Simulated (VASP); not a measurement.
# CaO in VASP: further runs, part 2 of 2

VASP 6.6.1. The steps go on from the part before.

**4. Single point, r2SCAN (uniaxial x strain +0.9%)**

POSCAR

```
CaO
1.0
    2.9302088081      0.0000000000      0.0000000000
    0.0000000000      2.9032089648      0.0000000000
    0.0000000000      0.0000000000      2.9032089648
Ca O
1 1
Direct
    0.0000000000      0.0000000000      0.0000000000
    0.5000000000      0.5000000000      0.5000000000
```

INCAR.step1

```
  PREC = Accurate
  ENCUT = 520
  ISMEAR = 0
  SIGMA = 0.01
  LREAL = False
  LASPH = True
  NELM = 100
  NBANDS = 15
  GGA = PE
  ALGO = Normal
  EDIFF = 1E-4
  LWAVE = True
  LCHARG = False
```

INCAR.step2

```
  PREC = Accurate
  ENCUT = 520
  EDIFF = 1E-6
  ISMEAR = 0
  SIGMA = 0.01
  LREAL = False
  LASPH = True
  NELM = 100
  ALGO = Normal
  ISIF = 2
  LWAVE = False
  LCHARG = True
  METAGGA = R2SCAN
  LMIXTAU = True
  LELF = True
  LVHAR = True
  NBANDS = 15
  ISTART = 1
```

KPOINTS

```
Automatic mesh
0
Gamma
  8 8 8
```

Potentials or basis: VASP PAW PBE potentials, release 64 (Ca_sv, O).

Command:

```
$ cat potpaw_PBE.64/Ca_sv/POTCAR potpaw_PBE.64/O/POTCAR > POTCAR
$ cp INCAR.step1 INCAR
$ mpirun -np 1 vasp_std > vasp.out
$ cp INCAR.step2 INCAR
$ mpirun -np 1 vasp_std > vasp.out
```

OUTCAR:

```text
PREC = Accurate
   ENCUT = 520
   EDIFF = 1E-6
   ISMEAR = 0
   LREAL = False
   LASPH = True
   NELM = 100
   ISIF = 2
   METAGGA = R2SCAN
   ISTART = 1

 ion  position               nearest neighbor table
   1  0.000  0.000  0.000-   2 2.52   2 2.52   2 2.52   2 2.52   2 2.52   2 2.52   2 2.52   2 2.52

   2  0.500  0.500  0.500-   1 2.52   1 2.52   1 2.52   1 2.52   1 2.52   1 2.52   1 2.52   1 2.52

  LATTYP: Found a simple tetragonal cell.
 ALAT       =     2.9032089648
 C/A-ratio  =     1.0093000000

  Lattice vectors:

 A1 = (   0.0000000000,   2.9032089648,   0.0000000000)
 A2 = (   0.0000000000,   0.0000000000,   2.9032089648)
 A3 = (   2.9302088081,   0.0000000000,   0.0000000000)

Analysis of symmetry for initial positions (statically):
=====================================================================
 Subroutine PRICEL returns:
 Original cell was already a primitive cell.

 Routine SETGRP: Setting up the symmetry group for a
 simple tetragonal supercell.

 Subroutine GETGRP returns: Found 16 space group operations
 (whereof 16 operations were pure point group operations)
 out of a pool of 16 trial point group operations.

The static configuration has the point symmetry D_4h.

Analysis of symmetry for dynamics (positions and initial velocities):
=====================================================================
 Subroutine PRICEL returns:
 Original cell was already a primitive cell.

 Routine SETGRP: Setting up the symmetry group for a
 simple tetragonal supercell.

 Subroutine GETGRP returns: Found 16 space group operations
 (whereof 16 operations were pure point group operations)
 out of a pool of 16 trial point group operations.

The dynamic configuration has the point symmetry D_4h.

 Subroutine INISYM returns: Found 16 space group operations
 (whereof 16 operations are pure point group operations),
 and found     1 'primitive' translations

----------------------------------------------------------------------------------------

                                     Primitive cell

  volume of cell :      24.6976

  direct lattice vectors                    reciprocal lattice vectors
     2.930208808  0.000000000  0.000000000     0.341272607  0.000000000  0.000000000
     0.000000000  2.903208965  0.000000000     0.000000000  0.344446443  0.000000000
     0.000000000  0.000000000  2.903208965     0.000000000  0.000000000  0.344446443

  length of vectors
     2.930208808  2.903208965  2.903208965     0.341272607  0.344446443  0.344446443

  position of ions in fractional coordinates (direct lattice)
     0.000000000  0.000000000  0.000000000
     0.500000000  0.500000000  0.500000000

  ion indices of the primitive-cell ions
   primitive index   ion index
                 1           1
                 2           2

----------------------------------------------------------------------------------------

 KPOINTS: Automatic mesh

Automatic generation of k-mesh.
 Grid dimensions read from file:
[... 26 lines left out ...]
  0.500000  0.000000  0.000000      1.000000
  0.000000  0.125000  0.000000      4.000000
[... 16 lines left out ...]
  0.250000  0.500000  0.000000      4.000000
  0.375000  0.500000  0.000000      4.000000
 [... further k-points ...]
   k-points           NKPTS =     75   k-points in BZ     NKDIM =     75   number of bands    NBANDS=     15
   number of dos      NEDOS =    301   number of ions     NIONS =      2
   total plane-waves  NPLWV =  13824
   dimension x,y,z NGX =    24 NGY =   24 NGZ =   24
   dimension x,y,z NGXF=    48 NGYF=   48 NGZF=   48
   ions per type =               1   1
   NGX,Y,Z   is equivalent  to a cutoff of  13.62, 13.74, 13.74 a.u.
   NGXF,Y,Z  is equivalent  to a cutoff of  27.23, 27.49, 27.49 a.u.
 SYSTEM =  unknown system
   PREC   = accura    normal or accurate (medium, high low for compatibility)
   ISTART =      1    job   : 0-new  1-cont  2-samecut
   ICHARG =      0    charge: 1-file 2-atom 10-const
   ISPIN  =      1    spin polarized calculation?
   LNONCOLLINEAR =      F non collinear calculations
   LSORBIT =      F    spin-orbit coupling
   LASPH  =      T    aspherical Exc in radial PAW
   ENCUT  =  520.0 eV  38.22 Ry    6.18 a.u.   5.45  5.40  5.40*2*pi/ulx,y,z
   NELM   =    100;   NELMIN=  2; NELMDL=  0     # of ELM steps
   EDIFF  = 0.1E-05   stopping-criterion for ELM
   LREAL  =      F    real-space projection
   EDIFFG = 0.1E-04   stopping-criterion for IOM
   NSW    =      0    number of steps for IOM
   IBRION =     -1    ionic relax: 0-MD 1-quasi-New 2-CG
   NFREE  =      0    steps in history (QN), initial steepest desc. (CG)
   ISIF   =      2    stress and relaxation
   ISYM   =      2    0-nonsym 1-usesym 2-fastsym
   POTIM  = 0.5000    time-step for ionic-motion
   TEBEG  =    0.0;   TEEND  =   0.0 temperature during run
   PSTRESS=    0.0 pullay stress
   NELECT =      16.0000    total number of electrons
   NUPDOWN=      -1.0000    fix difference up-down
   EMIN   =  10.00;   EMAX   =-10.00  energy-range for DOS
   EFERMI =   0.00;   METHOD = LEGACY
   ISMEAR =     0;   SIGMA  =   0.01  broadening in eV -4-tet -1-fermi 0-gaus
   EFERMI_NEDOS =   21; number of points for ismear=-14 and -15
   IALGO  =     38    algorithm
   IMIX   =      4    mixing-type and parameters
     AMIX     =   0.40;   BMIX     =  1.00
     AMIX_MAG =   1.60;   BMIX_MAG =  1.00
  volume/ion in A,a.u.               =      12.35        83.33
  Fermi-wavevector in a.u.,A,eV,Ry     =   1.416543  2.676878 27.301371  2.006594
  Thomas-Fermi vector in A             =   2.537867
   LORBIT       =      0    0 simple, 1 ext, 2 COOP (PROOUT), +10 PAW based schemes
   METAGGA = R2SCAN    functional components
   LHFCALC =     F    Hartree Fock is set to
   AEXX    =    0.0000 exact exchange contribution
   IVDW    =     0    specifies the selected vdW correction
   LEPSILON=     F    determine dielectric tensor
   LRPA    =     F    only Hartree local field effects (RPA)
 non-spin polarized calculation
 Gauss-broadening in eV      SIGMA  =   0.01
  energy-cutoff  :      520.00
  volume of cell :       24.70
 maximum number of plane-waves:       691
 NGX is ok and might be reduce to    24

 number of electron      15.9999995 magnetization

 Free energy of the ion-electron system (eV)
  ---------------------------------------------------
  ext. energy  EPLUGINS =         0.00000000
  ---------------------------------------------------
  free energy    TOTEN  =       -18.50519934 eV

  energy without entropy =      -18.50519934  energy(sigma->0) =      -18.50519934

 E-fermi :   4.0422     XC(G=0): -11.8471

 val. band max:        3.8673327945   @ k =   0.5000   0.5000   0.0000
 cond. band min:       7.1187501963   @ k =   0.0000   0.0000   0.0000
 fundamental gap:      3.2514174018
 Fermi energy:         4.0422498271

 k-point     1 :       0.0000    0.0000    0.0000
  band No.  band energies     occupation
      1     -37.0007      2.00000
      2     -16.6005      2.00000
      3     -16.5813      2.00000
      4     -16.5813      2.00000
      5     -13.5410      2.00000
      6       3.4809      2.00000
      7       3.5663      2.00000
      8       3.5663      2.00000
      9       7.1188      0.00000
     10       7.1225      0.00000
     11       9.8400      0.00000
     12      12.8314      0.00000
     13      12.8314      0.00000
     14      12.8801      0.00000
[... 401 lines left out ...]
      2     -17.6296      2.00000
      3     -17.3328      2.00000
      4     -16.3783      2.00000
      5     -12.7845      2.00000
      6       1.4297      2.00000
      7       1.8637      2.00000
      8       3.7384      2.00000
      9       8.4470      0.00000
     10       9.5263      0.00000
     11      11.2262      0.00000
     12      11.3182      0.00000
     13      13.4542      0.00000
     14      18.5119      0.00000
     15      18.6839      0.00000

 [... further k-points ...]

------------------------ aborting loop because EDIFF is reached ----------------------------------------

  FORCE on cell =-STRESS in cart. coord.  units (eV):
  Direction    XX          YY          ZZ          XY          YZ          ZX
  --------------------------------------------------------------------------------------
  -------------------------------------------------------------------------------------
  Total       -0.3973334      0.1739459      0.1739459      0.0000000      0.0000000      0.0000000
  in kB      -25.7757026     11.2841691     11.2841691      0.0000000      0.0000000      0.0000000
  external PRESSURE =      -1.0691215 kB  Pullay stress =       0.0000000 kB

 VOLUME and BASIS-vectors are now :
 -----------------------------------------------------------------------------
  energy-cutoff  :      520.00
  volume of cell :       24.70
      direct lattice vectors                 reciprocal lattice vectors
     2.930208808  0.000000000  0.000000000     0.341272607  0.000000000  0.000000000
     0.000000000  2.903208965  0.000000000     0.000000000  0.344446443  0.000000000
     0.000000000  0.000000000  2.903208965     0.000000000  0.000000000  0.344446443

 POSITION                                       TOTAL-FORCE (eV/Angst)
 -----------------------------------------------------------------------------------
      0.00000      0.00000      0.00000         0.000000      0.000000      0.000000
      1.46510      1.45160      1.45160         0.000000      0.000000      0.000000
 -----------------------------------------------------------------------------------
    total drift:                                0.000000      0.000000     -0.000000

  FREE ENERGIE OF THE ION-ELECTRON SYSTEM (eV)
  ---------------------------------------------------
  free  energy   TOTEN  =       -18.5051993423 eV

  energy  without entropy=      -18.5051993423  energy(sigma->0) =      -18.50519934
```

Wall time 1.7 min (1 thread of Intel Xeon Platinum 8259CL at 2.50GHz (Skylake/Cascade Lake), shared host); peak memory 0.16 GiB.

What came out:

| Property | Result |
| --- | --- |
| Free energy | -18.5052 eV |
| Pressure | -0.1 GPa |
| Band gap on the k mesh | 3.25 eV (least direct gap 3.55 eV) |

Caveat: the cell differs from its parent crystal (uniaxial x strain +0.9%); the structure was generated, so it needn't be the stable form of CaO; the PAW data sets were made with another functional, which shifts forces and pressure a little. A k mesh can miss the band edges.

**5. Single point, r2SCAN (shear xy strain +0.3%)**

POSCAR

```
CaO
1.0
    2.9032089648      0.0043548134      0.0000000000
    0.0043548134      2.9032089648      0.0000000000
    0.0000000000      0.0000000000      2.9032089648
Ca O
1 1
Direct
    0.0000000000      0.0000000000      0.0000000000
    0.5000000000      0.5000000000      0.5000000000
```

INCAR.step1

```
SYSTEM = CaO
ALGO = Normal
EDIFF = 1E-4
ENCUT = 520
GGA = PE
ISMEAR = 0
LASPH = .True.
LCHARG = .False.
LREAL = .False.
LWAVE = .True.
NBANDS = 15
NELM = 100
PREC = Accurate
SIGMA = 0.01
```

INCAR.step2

```
SYSTEM = CaO
ALGO = Normal
EDIFF = 1E-6
ENCUT = 520
ISIF = 2
ISMEAR = 0
ISTART = 1
LASPH = .True.
LCHARG = .False.
LMIXTAU = .True.
LREAL = .False.
LWAVE = .False.
METAGGA = R2SCAN
NBANDS = 15
NELM = 100
PREC = Accurate
SIGMA = 0.01
```

KPOINTS

```
k-points
0
Gamma
  8 8 8
  0 0 0
```

Potentials or basis: VASP PAW PBE potentials, release 64 (Ca_sv, O).

Command:

```
$ cat potpaw_PBE.64/Ca_sv/POTCAR potpaw_PBE.64/O/POTCAR > POTCAR
$ cp INCAR.step1 INCAR
$ mpirun -np 1 vasp_std > vasp.out
$ cp INCAR.step2 INCAR
$ mpirun -np 1 vasp_std > vasp.out
```

OUTCAR:

```text
SYSTEM = CaO
   EDIFF = 1E-6
   ENCUT = 520
   ISIF = 2
   ISMEAR = 0
   ISTART = 1
   LASPH = .True.
   LREAL = .False.
   METAGGA = R2SCAN
   NELM = 100
   PREC = Accurate

 ion  position               nearest neighbor table
   1  0.000  0.000  0.000-   2 2.51   2 2.51   2 2.51   2 2.51   2 2.52   2 2.52   2 2.52   2 2.52

   2  0.500  0.500  0.500-   1 2.51   1 2.51   1 2.51   1 2.51   1 2.52   1 2.52   1 2.52   1 2.52

  LATTYP: Found a base centered orthorhombic cell.
 ALAT       =     4.0995988563
 B/A-ratio  =     1.0030045067
 C/A-ratio  =     0.7081690347

[... 623 lines left out ...]

  FORCE on cell =-STRESS in cart. coord.  units (eV):
  Direction    XX          YY          ZZ          XY          YZ          ZX
  --------------------------------------------------------------------------------------
  -------------------------------------------------------------------------------------
  Total        0.1544205      0.1544205      0.1543932      0.0009965      0.0000000      0.0000000
  in kB       10.1107077     10.1107077     10.1089190      0.0652437      0.0000000      0.0000000
  external PRESSURE =      10.1101115 kB  Pullay stress =       0.0000000 kB

 VOLUME and BASIS-vectors are now :
 -----------------------------------------------------------------------------
  energy-cutoff  :      520.00
  volume of cell :       24.47
      direct lattice vectors                 reciprocal lattice vectors
     2.903208965  0.004354813  0.000000000     0.344447218 -0.000516671  0.000000000
     0.004354813  2.903208965  0.000000000    -0.000516671  0.344447218  0.000000000
     0.000000000  0.000000000  2.903208965     0.000000000  0.000000000  0.344446443

 POSITION                                       TOTAL-FORCE (eV/Angst)
 -----------------------------------------------------------------------------------
      0.00000      0.00000      0.00000         0.000000      0.000000      0.000000
      1.45378      1.45378      1.45160        -0.000000      0.000000      0.000000
 -----------------------------------------------------------------------------------
    total drift:                                0.000000      0.000000     -0.000000

  FREE ENERGIE OF THE ION-ELECTRON SYSTEM (eV)
  ---------------------------------------------------
  free  energy   TOTEN  =       -18.5060086119 eV

  energy  without entropy=      -18.5060086119  energy(sigma->0) =      -18.50600861
```

It took 91 s on 1 thread of Intel Xeon Platinum 8259CL at 2.50GHz (Skylake/Cascade Lake), shared host; peak memory 0.17 GiB.

What came out:

| Item | Value |
| --- | --- |
| Free energy | -18.5060 eV |
| Pressure | 1.0 GPa |
| Band gap on the k mesh | 3.28 eV (least direct gap 3.58 eV) |

Levels at points of the mesh, in eV from the valence-band top:
```tsv
k point	band 4	band 5	band 6	band 7	band 8	band 9	band 10	band 11	band 12	band 13
(0.00, 0.00, 0.00)	-20.39	-17.41	-0.30	-0.30	-0.30	3.28	3.28	6.11	9.06	9.06
(0.50, 0.00, 0.00)	-20.26	-16.16	-3.79	-0.80	-0.80	4.28	7.82	8.80	8.80	9.37
(0.50, 0.50, 0.00)	-20.16	-16.73	-2.16	-2.14	0.00	4.48	5.35	7.18	7.19	10.48
(0.00, 0.00, 0.50)	-20.26	-16.16	-3.79	-0.81	-0.79	4.28	7.82	8.78	8.82	9.37
(0.50, 0.00, 0.50)	-20.16	-16.73	-2.15	-2.15	0.00	4.48	5.35	7.19	7.19	10.48
(0.50, 0.50, 0.50)	-21.12	-16.21	-3.46	-3.46	-3.46	8.60	8.62	8.63	10.61	10.61
```

Caveat: the cell differs from its parent crystal (shear xy strain +0.3%); the structure was generated, so it needn't be the stable form of CaO; the PAW data sets were made with another functional, which shifts forces and pressure a little.

**6. Overview**

| level | cell | smearing | gap on the mesh (eV) | pressure (GPa) |
| --- | --- | --- | --- | --- |
| PBE | a = 2.930, b = 2.903, c = 2.903 Å, 2 atoms | fermi-dirac 0.02 eV | 2.73 | 3.2 |
| PBE | a = 2.903 Å, angles 90.0, 90.0, 89.8°, 2 atoms | fermi-dirac 0.02 eV | 2.76 | 4.3 |
| r2SCAN | a = 2.930, b = 2.903, c = 2.903 Å, 2 atoms | gaussian 0.01 eV | 3.25 | -0.1 |
| r2SCAN | a = 2.903 Å, angles 90.0, 90.0, 89.8°, 2 atoms | gaussian 0.01 eV | 3.28 | 1.0 |

Alike in all rows: task single point; potentials or basis VASP PAW PBE potentials, release 64 (Ca_sv, O); no spin polarisation; k mesh 8 × 8 × 8; cutoff (eV) 520.

Caveats: the structure was generated, so it needn't be the stable form of CaO; the cell stands under pressure (at least some runs); the PAW data sets were made with another functional, which shifts forces and pressure a little (at least some runs).

Total energies depend on the potentials used, so only differences within one code and one set of settings carry meaning.
